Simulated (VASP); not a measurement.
# Fe (Im-3m) in VASP: further runs, part 2 of 2

VASP 6.6.1.

### 3 Single point, r2SCAN

Input file POSCAR:

```
Fe
1.0
   -1.3419230302      1.3419230302      1.3419230302
    1.3419230302     -1.3419230302      1.3419230302
    1.3419230302      1.3419230302     -1.3419230302
Fe
1
Direct
    0.0000000000      0.0000000000      0.0000000000
```

Input file INCAR.step1:

```
PREC = Accurate
ENCUT = 520
ISMEAR = -1
SIGMA = 0.1
LREAL = F
LASPH = T
NELM = 100
NBANDS = 10
GGA = PE
ALGO = Normal
EDIFF = 1E-4
LWAVE = T
LCHARG = F
```

Input file INCAR.step2:

```
PREC = Accurate
ENCUT = 520
EDIFF = 1E-6
ISMEAR = -1
SIGMA = 0.1
LREAL = F
LASPH = T
NELM = 100
ALGO = Normal
ISIF = 2
LWAVE = F
LCHARG = T
METAGGA = R2SCAN
LMIXTAU = T
LELF = T
LVHAR = T
NBANDS = 10
ISTART = 1
```

Input file KPOINTS:

```
Automatic mesh
0
Gamma
  17 17 17
```

Potentials or basis: VASP PAW PBE potentials, release 64 (Fe).

On the command line:

```sh
$ cat potpaw_PBE.64/Fe/POTCAR > POTCAR
$ cp INCAR.step1 INCAR
$ mpirun -np 1 vasp_std > vasp.out
$ cp INCAR.step2 INCAR
$ mpirun -np 1 vasp_std > vasp.out
```

It took 71 s on 1 thread of Intel Xeon Platinum 8259CL at 2.50GHz (Skylake/Cascade Lake), shared host; peak memory 0.13 GiB.

It converged, with:

| Item | Value |
| --- | --- |
| Free energy | -13.3182 eV |
| Pressure | 17.7 GPa |
| Band gap on the k mesh | zero (band 4 reaches 8.61 eV, above the bottom of band 5 at 6.29 eV) |

Levels at points of the mesh, in eV from the Fermi level:
| k point | band 1 | band 2 | band 3 | band 4 | band 5 | band 6 | band 7 | band 8 | band 9 |
| --- | --- | --- | --- | --- | --- | --- | --- | --- | --- |
| (0.00, 0.00, 0.00) | -9.92 | -2.16 | -2.16 | -2.16 | -0.01 | -0.01 | 27.71 | 27.71 | 27.71 |

Caveat: the PAW data sets were made with another functional, which shifts forces and pressure a little; the run has no spin polarisation.

### 4 Single point, r2SCAN

This run uses another cell than the first one, of 9.98 Å³/atom, 1.033 times its volume.

Input file POSCAR:

```
Fe
1.0
   -1.3563534165      1.3563534165      1.3563534165
    1.3563534165     -1.3563534165      1.3563534165
    1.3563534165      1.3563534165     -1.3563534165
Fe
1
Direct
    0.0000000000      0.0000000000      0.0000000000
```

Input file INCAR.step1:

```
SYSTEM = Fe
PREC = Accurate ; ENCUT = 520
ISMEAR = -1 ; SIGMA = 0.1
LREAL = .FALSE. ; LASPH = .TRUE.
NELM = 60 ; NBANDS = 10
GGA = PE ; ALGO = Normal
EDIFF = 1E-4 ; LWAVE = .TRUE.
LCHARG = .FALSE.
```

Input file INCAR.step2:

```
SYSTEM = Fe
PREC = Accurate ; ENCUT = 520
EDIFF = 1E-6 ; ISMEAR = -1
SIGMA = 0.1 ; LREAL = .FALSE.
LASPH = .TRUE. ; NELM = 60
ALGO = Normal ; ISIF = 2
LWAVE = .FALSE. ; LCHARG = .TRUE.
METAGGA = R2SCAN ; LMIXTAU = .TRUE.
LELF = .TRUE. ; LVHAR = .TRUE.
NBANDS = 10 ; ISTART = 1
```

Input file KPOINTS:

```
regular mesh
0
G
  17 17 17
  0 0 0
```

Potentials or basis: VASP PAW PBE potentials, release 64 (Fe).

On the command line:

```sh
$ cat potpaw_PBE.64/Fe/POTCAR > POTCAR
$ cp INCAR.step1 INCAR
$ mpirun -np 1 vasp_std > vasp.out
$ cp INCAR.step2 INCAR
$ mpirun -np 1 vasp_std > vasp.out
```

OUTCAR:

```text
SYSTEM = Fe
   PREC = Accurate
   ENCUT = 520
   EDIFF = 1E-6
   ISMEAR = -1
   LREAL = .FALSE.
   LASPH = .TRUE.
   NELM = 60
   ISIF = 2
   METAGGA = R2SCAN
   ISTART = 1

 ion  position               nearest neighbor table
   1  0.000  0.000  0.000-

  LATTYP: Found a body centered cubic cell.
 ALAT       =     2.7127068330

  Lattice vectors:

 A1 = (  -1.3563534165,   1.3563534165,   1.3563534165)
 A2 = (   1.3563534165,  -1.3563534165,   1.3563534165)
 A3 = (   1.3563534165,   1.3563534165,  -1.3563534165)
[... 482 lines left out ...]
      2       4.2600      2.00000
      3       4.3945      2.00000
      4       6.7114      1.98365
      5       7.4102      0.20130
      6       7.8099      0.00410
      7      24.6044      0.00000
      8      25.9817      0.00000
      9      32.3810      0.00000
     10      35.7846      0.00000

 [... further k-points ...]
[... 5 lines left out ...]
  --------------------------------------------------------------------------------------
  -------------------------------------------------------------------------------------
  Total        0.4089647      0.4089647      0.4089647      0.0000000      0.0000000     -0.0000000
  in kB       65.6474416     65.6474416     65.6474416      0.0000000      0.0000000     -0.0000000
  external PRESSURE =      65.6474416 kB  Pullay stress =       0.0000000 kB

 VOLUME and BASIS-vectors are now :
 -----------------------------------------------------------------------------
  energy-cutoff  :      520.00
  volume of cell :        9.98
      direct lattice vectors                 reciprocal lattice vectors
    -1.356353416  1.356353416  1.356353416     0.000000000  0.368635485  0.368635485
     1.356353416 -1.356353416  1.356353416     0.368635485  0.000000000  0.368635485
     1.356353416  1.356353416 -1.356353416     0.368635485  0.368635485  0.000000000

 POSITION                                       TOTAL-FORCE (eV/Angst)
 -----------------------------------------------------------------------------------
      0.00000      0.00000      0.00000         0.000000      0.000000      0.000000
 -----------------------------------------------------------------------------------
    total drift:                                0.000000      0.000000      0.000000

  FREE ENERGIE OF THE ION-ELECTRON SYSTEM (eV)
  ---------------------------------------------------
  free  energy   TOTEN  =       -13.3417858074 eV

  energy  without entropy=      -13.2513369702  energy(sigma->0) =      -13.29656139
```

OSZICAR.step1:

```text
N       E                     dE             d eps       ncg     rms          rms(c)
DAV:   1     0.165702512387E+02    0.16570E+02   -0.44560E+03  3500   0.109E+03
DAV:   2    -0.871829163939E+01   -0.25289E+02   -0.24088E+02  3342   0.132E+02
DAV:   3    -0.919838327269E+01   -0.48009E+00   -0.47702E+00  3666   0.231E+01
DAV:   4    -0.920029604649E+01   -0.19128E-02   -0.19125E-02  3540   0.133E+00
DAV:   5    -0.920030878315E+01   -0.12737E-04   -0.12737E-04  3392   0.105E-01    0.126E+01
DAV:   6    -0.788513213374E+01    0.13152E+01   -0.10077E+01  3550   0.506E+01    0.174E+00
DAV:   7    -0.781270953687E+01    0.72423E-01   -0.39849E-01  3628   0.988E+00    0.109E+00
DAV:   8    -0.779636488689E+01    0.16345E-01   -0.11645E-02  4872   0.991E-01    0.354E-01
DAV:   9    -0.779360447589E+01    0.27604E-02   -0.14066E-03  3798   0.328E-01    0.616E-02
DAV:  10    -0.779360677501E+01   -0.22991E-05   -0.66834E-06  1768   0.322E-02
   1 F= -.77936068E+01 E0= -.77437456E+01  d E =-.997223E-01
```

Wall time 68 s (1 thread of Intel Xeon Platinum 8259CL at 2.50GHz (Skylake/Cascade Lake), shared host); peak memory 0.13 GiB.

What came out:

```yaml
Free_energy: -13.3418 eV
Pressure: 6.6 GPa
Band_gap_on_the_k_mesh: zero (band 4 reaches 8.17 eV, above the bottom of band 5 at 5.96 eV)
```

Caveat: the PAW data sets were made with another functional, which shifts forces and pressure a little; the run has no spin polarisation.
